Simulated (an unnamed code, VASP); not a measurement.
**One calculation of Si, two programs**

```
CELL_PARAMETERS angstrom
0.00000 2.71850 2.71850
2.71850 0.00000 2.71850
2.71850 2.71850 0.00000
ATOMIC_POSITIONS crystal
Si 0.50000 0.50000 0.50000
Si 0.75000 0.75000 0.75000
```

Alike in both runs: task single point; functional PBE; dispersion D3(BJ); k mesh 6 × 6 × 6; occupations gaussian, width 0.1 eV; no spin polarisation.

```csv
,VASP,unnamed code
version,VASP 6.6.1,unnamed code
potentials or method,"VASP PAW PBE potentials, release 64 (Si)","scalar-relativistic, plane waves, PAW"
plane-wave cutoff (eV),500,420
valence electrons in the cell,8,8
```

VASP gave:

```
gap on the k mesh at the Fermi level (eV) : 0.71
least direct gap on the mesh (eV)         : 2.56
pressure (GPa)                            : -0.8
```

Question: Estimate the unnamed code's values.

Answer: gap on the k mesh at the Fermi level (eV): 0.71; least direct gap on the mesh (eV): 2.56; pressure (GPa): -0.7.

Cost of the runs:

|  | VASP | unnamed code |
| --- | --- | --- |
| wall time | not given | 0.67 s |
| run on | 1 core | 2 threads |
| processor | Intel Xeon 8259CL | Intel Xeon at 2.6 GHz (Ice Lake) |
| launch command | `mpirun -np 1 vasp_std > vasp.out` | `dft run input.yaml --threads 2 --pin off --max-ram 6144MiB --backend cpu --events-out ev --progress --plain --runs-dir out` |

Each run was timed once on a shared host, so it is rough. A run may also have computed things that aren't shown. The unnamed code was a development build. These times show the scale of the cost.
